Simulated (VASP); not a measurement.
A run of VASP 6.6.1:

Contents of INCAR:

```
PREC = Accurate
ENCUT = 520
EDIFF = 1E-8
ISMEAR = -1
SIGMA = 0.02
LREAL = F
LASPH = T
NELM = 100
ALGO = Normal
ISIF = 2
LWAVE = F
LCHARG = F
GGA = PE
LEFG = T
NBANDS = 26
```

Contents of KPOINTS:

```
Automatic mesh
0
Gamma
  6 6 4
```

File POSCAR:

```
AgI
1.0
    4.4713877300      0.0000000000      0.0000000000
    0.0000000000      4.4713877300      0.0000000000
    0.0000000000      0.0000000000      6.6454011000
Ag I
2 2
Direct
    0.0000000000      0.0000000000      0.0000000000
    0.5000000000      0.5000000000      0.0000000000
    0.0000000000      0.5000000000      0.7208167600
    0.5000000000      0.0000000000      0.2791832400
```

Potentials or basis: VASP PAW PBE potentials, release 64 (Ag, I).

Command:

```console
$ cat potpaw_PBE.64/Ag/POTCAR potpaw_PBE.64/I/POTCAR > POTCAR
$ mpirun -np 1 vasp_std > vasp.out
```

Hardware: 1 thread of Intel(R) Xeon(R) Platinum 8488C (Sapphire Rapids), on a shared host.

Estimate the wall time of this run.

It took 83 s on 1 thread of Intel(R) Xeon(R) Platinum 8488C (Sapphire Rapids) (shared host), peak memory 0.28 GiB. Counts: scf iterations 18, k points 30.
